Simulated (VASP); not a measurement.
# RaTe (Fm-3m) in VASP: single point with PBEsol

Aim: the single point of RaTe with PBEsol.

All numbers are computed with VASP 6.6.1; they aren't measurements. Logs are shortened: lines on timing, memory, paths and dates and some standing lists are left out, and cuts for length are marked.

## (1) The cell of the first run

The structure is cubic, space group Fm-3m (No. 225). Conventional cell: a = 7.142 Å, b = 7.142 Å, c = 7.142 Å, α = 90.00°, β = 90.00°, γ = 90.00°. Ra (site symmetry m-3m) has 6 Te at 3.57 Å within 4.7 Å. Te (site symmetry m-3m) has 6 Ra at 3.57 Å within 4.7 Å.

## (2) Single point, PBEsol

Contents of POSCAR:

```
RaTe
1.0
    0.0000000000      3.5707697810      3.5707697810
    3.5707697810      0.0000000000      3.5707697810
    3.5707697810      3.5707697810      0.0000000000
Ra Te
1 1
Direct
    0.5000000000      0.5000000000      0.5000000000
    0.0000000000      0.0000000000      0.0000000000
```

Contents of INCAR.step1:

```
SYSTEM = RaTe
PREC     = Accurate       ! precision mode
ENCUT    = 520            ! plane-wave cutoff, eV
EDIFF    = 1E-7           ! SCF threshold, eV
ISMEAR   = 0              ! smearing method
SIGMA    = 0.05           ! smearing width, eV
LREAL    = .False.        ! projectors in reciprocal space
LASPH    = .True.         ! aspherical terms in the spheres
NELM     = 80             ! most SCF steps
ALGO     = Fast           ! electronic algorithm
ISIF     = 2              ! what is computed and relaxed
LWAVE    = .False.        ! write WAVECAR
LCHARG   = .True.         ! write CHGCAR
GGA      = PS             ! functional
NBANDS   = 15             ! bands
```

Contents of KPOINTS.step1:

```
Automatic mesh
0
Gamma
  8 8 8
  0 0 0
```

Contents of INCAR.step2:

```
SYSTEM = RaTe
PREC     = Accurate       ! precision mode
ENCUT    = 520            ! plane-wave cutoff, eV
EDIFF    = 1E-7           ! SCF threshold, eV
ISMEAR   = -5             ! smearing method
SIGMA    = 0.05           ! smearing width, eV
LREAL    = .False.        ! projectors in reciprocal space
LASPH    = .True.         ! aspherical terms in the spheres
NELM     = 80             ! most SCF steps
ALGO     = Fast           ! electronic algorithm
ISIF     = 2              ! what is computed and relaxed
LWAVE    = .False.        ! write WAVECAR
LCHARG   = .False.        ! write CHGCAR
GGA      = PS             ! functional
LORBIT   = 11             ! projections on sites
NEDOS    = 1001           ! points of the DOS
ICHARG   = 11             ! starting density
```

Contents of KPOINTS.step2:

```
Automatic mesh
0
Gamma
  12 12 12
  0 0 0
```

Potentials or basis: VASP PAW PBE potentials, release 64 (Ra_sv, Te).

On the command line:

```bash
$ cat potpaw_PBE.64/Ra_sv/POTCAR potpaw_PBE.64/Te/POTCAR > POTCAR
$ cp INCAR.step1 INCAR
$ cp KPOINTS.step1 KPOINTS
$ mpirun -np 1 vasp_std > vasp.out
$ cp INCAR.step2 INCAR
$ cp KPOINTS.step2 KPOINTS
$ mpirun -np 1 vasp_std > vasp.out
```

OUTCAR:

```text
SYSTEM = RaTe
   PREC = Accurate
   ENCUT = 520
   EDIFF = 1E-7
   ISMEAR = -5
   LREAL = .False.
   LASPH = .True.
   NELM = 80
   ISIF = 2
   GGA = PS
   LORBIT = 11
   ICHARG = 11

 ion  position               nearest neighbor table
   1  0.500  0.500  0.500-   2 3.57   2 3.57   2 3.57   2 3.57   2 3.57   2 3.57
   2  0.000  0.000  0.000-   1 3.57   1 3.57   1 3.57   1 3.57   1 3.57   1 3.57

  LATTYP: Found a face centered cubic cell.
 ALAT       =     7.1415395620

  Lattice vectors:

 A1 = (   0.0000000000,   3.5707697810,   3.5707697810)
 A2 = (   3.5707697810,   0.0000000000,   3.5707697810)
 A3 = (   3.5707697810,   3.5707697810,   0.0000000000)

Analysis of symmetry for initial positions (statically):
=====================================================================
 Subroutine PRICEL returns:
 Original cell was already a primitive cell.

 Routine SETGRP: Setting up the symmetry group for a
 face centered cubic supercell.

 Subroutine GETGRP returns: Found 48 space group operations
 (whereof 48 operations were pure point group operations)
 out of a pool of 48 trial point group operations.

The static configuration has the point symmetry O_h .

Analysis of symmetry for dynamics (positions and initial velocities):
=====================================================================
 Subroutine PRICEL returns:
 Original cell was already a primitive cell.

 Routine SETGRP: Setting up the symmetry group for a
 face centered cubic supercell.

 Subroutine GETGRP returns: Found 48 space group operations
 (whereof 48 operations were pure point group operations)
 out of a pool of 48 trial point group operations.

The dynamic configuration has the point symmetry O_h .

 Subroutine INISYM returns: Found 48 space group operations
 (whereof 48 operations are pure point group operations),
 and found     1 'primitive' translations

----------------------------------------------------------------------------------------

                                     Primitive cell

  volume of cell :      91.0575

  direct lattice vectors                    reciprocal lattice vectors
     0.000000000  3.570769781  3.570769781    -0.140025829  0.140025829  0.140025829
     3.570769781  0.000000000  3.570769781     0.140025829 -0.140025829  0.140025829
     3.570769781  3.570769781  0.000000000     0.140025829  0.140025829 -0.140025829

  length of vectors
     5.049831052  5.049831052  5.049831052     0.242531851  0.242531851  0.242531851

  position of ions in fractional coordinates (direct lattice)
     0.500000000  0.500000000  0.500000000
     0.000000000  0.000000000  0.000000000

  ion indices of the primitive-cell ions
   primitive index   ion index
                 1           1
                 2           2

----------------------------------------------------------------------------------------

 KPOINTS: Automatic mesh

Automatic generation of k-mesh.
 Grid dimensions read from file:
 generate k-points for:   12   12   12

 Generating k-lattice:

  Cartesian coordinates                     Fractional coordinates (reciprocal lattice)
    -0.011668819  0.011668819  0.011668819     0.083333333  0.000000000  0.000000000
     0.011668819 -0.011668819  0.011668819     0.000000000  0.083333333  0.000000000
     0.011668819  0.011668819 -0.011668819     0.000000000  0.000000000  0.083333333

  Length of vectors
     0.020210988  0.020210988  0.020210988

  Shift w.r.t. Gamma in fractional coordinates (k-lattice)
     0.000000000  0.000000000  0.000000000

 TETIRR: Found    247 inequivalent tetrahedra from    10368

 Subroutine IBZKPT returns following result:
 ===========================================

 Found     72 irreducible k-points:

 Following reciprocal coordinates:
            Coordinates               Weight
  0.000000  0.000000  0.000000      1.000000
  0.083333  0.000000  0.000000      8.000000
  0.166667  0.000000  0.000000      8.000000
  0.250000  0.000000  0.000000      8.000000
  0.333333  0.000000  0.000000      8.000000
  0.416667  0.000000  0.000000      8.000000
[... 16 lines left out ...]
  0.500000  0.166667  0.000000     24.000000
 -0.416667  0.166667  0.000000     24.000000
 [... further k-points ...]
   k-points           NKPTS =     72   k-points in BZ     NKDIM =     72   number of bands    NBANDS=     12
   number of dos      NEDOS =   1001   number of ions     NIONS =      2
   total plane-waves  NPLWV =  64000
   dimension x,y,z NGX =    40 NGY =   40 NGZ =   40
   dimension x,y,z NGXF=    80 NGYF=   80 NGZF=   80
   ions per type =               1   1
   NGX,Y,Z   is equivalent  to a cutoff of  13.17, 13.17, 13.17 a.u.
   NGXF,Y,Z  is equivalent  to a cutoff of  26.34, 26.34, 26.34 a.u.
 SYSTEM =  RaTe
   PREC   = accura    normal or accurate (medium, high low for compatibility)
   ISTART =      0    job   : 0-new  1-cont  2-samecut
   ICHARG =     11    charge: 1-file 2-atom 10-const
   ISPIN  =      1    spin polarized calculation?
   LNONCOLLINEAR =      F non collinear calculations
   LSORBIT =      F    spin-orbit coupling
   LASPH  =      T    aspherical Exc in radial PAW
   ENCUT  =  520.0 eV  38.22 Ry    6.18 a.u.   9.39  9.39  9.39*2*pi/ulx,y,z
   NELM   =     80;   NELMIN=  2; NELMDL=  0     # of ELM steps
   EDIFF  = 0.1E-06   stopping-criterion for ELM
   LREAL  =      F    real-space projection
   EDIFFG = 0.1E-05   stopping-criterion for IOM
   NSW    =      0    number of steps for IOM
   IBRION =     -1    ionic relax: 0-MD 1-quasi-New 2-CG
   NFREE  =      0    steps in history (QN), initial steepest desc. (CG)
   ISIF   =      2    stress and relaxation
   ISYM   =      2    0-nonsym 1-usesym 2-fastsym
   POTIM  = 0.5000    time-step for ionic-motion
   TEBEG  =    0.0;   TEEND  =   0.0 temperature during run
   PSTRESS=    0.0 pullay stress
   NELECT =      16.0000    total number of electrons
   NUPDOWN=      -1.0000    fix difference up-down
   EMIN   =  10.00;   EMAX   =-10.00  energy-range for DOS
   EFERMI =   0.00;   METHOD = LEGACY
   ISMEAR =    -5;   SIGMA  =   0.05  broadening in eV -4-tet -1-fermi 0-gaus
   EFERMI_NEDOS =   21; number of points for ismear=-14 and -15
   IALGO  =     68    algorithm
   IMIX   =      4    mixing-type and parameters
     AMIX     =   0.40;   BMIX     =  1.00
     AMIX_MAG =   1.60;   BMIX_MAG =  1.00
  volume/ion in A,a.u.               =      45.53       307.24
  Fermi-wavevector in a.u.,A,eV,Ry     =   0.916944  1.732774 11.439601  0.840787
  Thomas-Fermi vector in A             =   2.041857
   LORBIT       =     11    0 simple, 1 ext, 2 COOP (PROOUT), +10 PAW based schemes
   GGA     = PS    functional components
   LHFCALC =     F    Hartree Fock is set to
   AEXX    =    0.0000 exact exchange contribution
   IVDW    =     0    specifies the selected vdW correction
   LEPSILON=     F    determine dielectric tensor
   LRPA    =     F    only Hartree local field effects (RPA)
 non-spin polarized calculation
 RMM-DIIS sequential band-by-band and
 Fermi weights with tetrahedron method with Bloechl corrections
  energy-cutoff  :      520.00
  volume of cell :       91.06
 maximum number of plane-waves:      2477
 NGX is ok and might be reduce to    40

 number of electron      16.0000000 magnetization

 Free energy of the ion-electron system (eV)
  ---------------------------------------------------
  ext. energy  EPLUGINS =         0.00000000
  ---------------------------------------------------
  free energy    TOTEN  =        -8.41170791 eV

  energy without entropy =       -8.41170791  energy(sigma->0) =       -8.41170791

 E-fermi :   2.7155     XC(G=0):  -8.4782

 val. band max:        2.7104979195   @ k =   0.0000   0.0000   0.0000
 cond. band min:       4.4131903166   @ k =   0.5000   0.5000   0.0000
 fundamental gap:      1.7026923970
 Fermi energy:         2.7154717652

 k-point     1 :       0.0000    0.0000    0.0000
  band No.  band energies     occupation
      1     -26.0195      2.00000
      2      -7.7080      2.00000
      3      -7.7080      2.00000
      4      -7.7080      2.00000
      5      -6.7131      2.00000
      6       2.7105      2.00000
      7       2.7105      2.00000
      8       2.7105      2.00000
      9       5.0694      0.00000
     10       5.9540      0.00000
     11       5.9540      0.00000
     12       5.9540      0.00000

 k-point     2 :       0.0833    0.0000    0.0000
  band No.  band energies     occupation
      1     -26.0189      2.00000
      2      -7.8016      2.00000
      3      -7.7091      2.00000
      4      -7.7091      2.00000
      5      -6.6011      2.00000
      6       2.4411      2.00000
      7       2.6185      2.00000
      8       2.6185      2.00000
      9       5.3762      0.00000
     10       5.9723      0.00000
     11       6.0414      0.00000
     12       6.0414      0.00000

 k-point     3 :       0.1667    0.0000    0.0000
  band No.  band energies     occupation
      1     -26.0173      2.00000
      2      -7.9961      2.00000
      3      -7.7120      2.00000
      4      -7.7120      2.00000
      5      -6.3550      2.00000
      6       1.8986      2.00000
      7       2.3961      2.00000
      8       2.3961      2.00000
      9       5.7450      0.00000
     10       6.2900      0.00000
     11       6.2900      0.00000
     12       6.3756      0.00000
[... 286 lines left out ...]
 k-point    23 :       0.5000    0.1667    0.0000
  band No.  band energies     occupation
      1     -26.0101      2.00000
      2      -8.3747      2.00000
      3      -7.7843      2.00000
      4      -7.7514      2.00000
      5      -5.8193      2.00000
      6       0.8753      2.00000
      7       1.8275      2.00000
      8       1.9024      2.00000
      9       6.1589      0.00000
     10       7.6245      0.00000
     11       8.4067      0.00000
     12       8.4162      0.00000

 k-point    24 :      -0.4167    0.1667    0.0000
  band No.  band energies     occupation
      1     -26.0099      2.00000
      2      -8.3891      2.00000
      3      -7.8004      2.00000
      4      -7.7390      2.00000
      5      -5.7829      2.00000
      6       0.8062      2.00000
      7       1.7987      2.00000
      8       1.8851      2.00000
      9       6.6583      0.00000
     10       7.1942      0.00000
     11       7.8887      0.00000
     12       8.5498      0.00000

 [... further k-points ...]

------------------------ aborting loop because EDIFF is reached ----------------------------------------

  FORCE on cell =-STRESS in cart. coord.  units (eV):
  Direction    XX          YY          ZZ          XY          YZ          ZX
  --------------------------------------------------------------------------------------
  -------------------------------------------------------------------------------------
  Total        0.0162238      0.0162238      0.0162238     -0.0000000      0.0000000      0.0000000
  in kB        0.2854620      0.2854620      0.2854620     -0.0000000      0.0000000      0.0000000
  external PRESSURE =       0.2854620 kB  Pullay stress =       0.0000000 kB

 VOLUME and BASIS-vectors are now :
 -----------------------------------------------------------------------------
  energy-cutoff  :      520.00
  volume of cell :       91.06
      direct lattice vectors                 reciprocal lattice vectors
     0.000000000  3.570769781  3.570769781    -0.140025829  0.140025829  0.140025829
     3.570769781  0.000000000  3.570769781     0.140025829 -0.140025829  0.140025829
     3.570769781  3.570769781  0.000000000     0.140025829  0.140025829 -0.140025829

 POSITION                                       TOTAL-FORCE (eV/Angst)
 -----------------------------------------------------------------------------------
      3.57077      3.57077      3.57077         0.000000      0.000000      0.000000
      0.00000      0.00000      0.00000        -0.000000     -0.000000     -0.000000
 -----------------------------------------------------------------------------------
    total drift:                                0.000000     -0.000000     -0.000000

  FREE ENERGIE OF THE ION-ELECTRON SYSTEM (eV)
  ---------------------------------------------------
  free  energy   TOTEN  =        -8.4117079110 eV

  energy  without entropy=       -8.4117079110  energy(sigma->0) =       -8.41170791

 total charge

# of ion       s       p       d       f       tot
--------------------------------------------------
    1        1.979   5.264   0.174   0.026   7.443
    2        1.345   2.114   0.003   0.000   3.463
--------------------------------------------------
tot          3.324   7.378   0.178   0.026  10.906
```

It took 2.6 min on 1 thread of Intel Xeon Platinum 8259CL at 2.50GHz (Skylake/Cascade Lake), shared host; peak memory 0.31 GiB.

What came out:

| Property | Result |
| --- | --- |
| Valence electrons inside the program's atomic spheres | Ra 7.44; Te 3.46 |

Levels at points of the mesh, in eV from the valence-band top:
```
           k point  band 5  band 6  band 7  band 8  band 9  band 10  band 11  band 12
(0.00, 0.00, 0.00)   -9.42    0.00    0.00    0.00    2.36     3.24     3.24     3.24
(0.50, 0.00, 0.00)   -8.34   -2.19   -0.98   -0.98    4.13     5.10     5.54     5.54
(0.50, 0.50, 0.00)   -9.22   -0.71   -0.21   -0.21    1.70     4.12     5.13     6.21
```

Caveat: the PAW data sets were made with another functional, which shifts forces and pressure a little; spin-orbit coupling is left out, which moves the levels of the heavy elements.
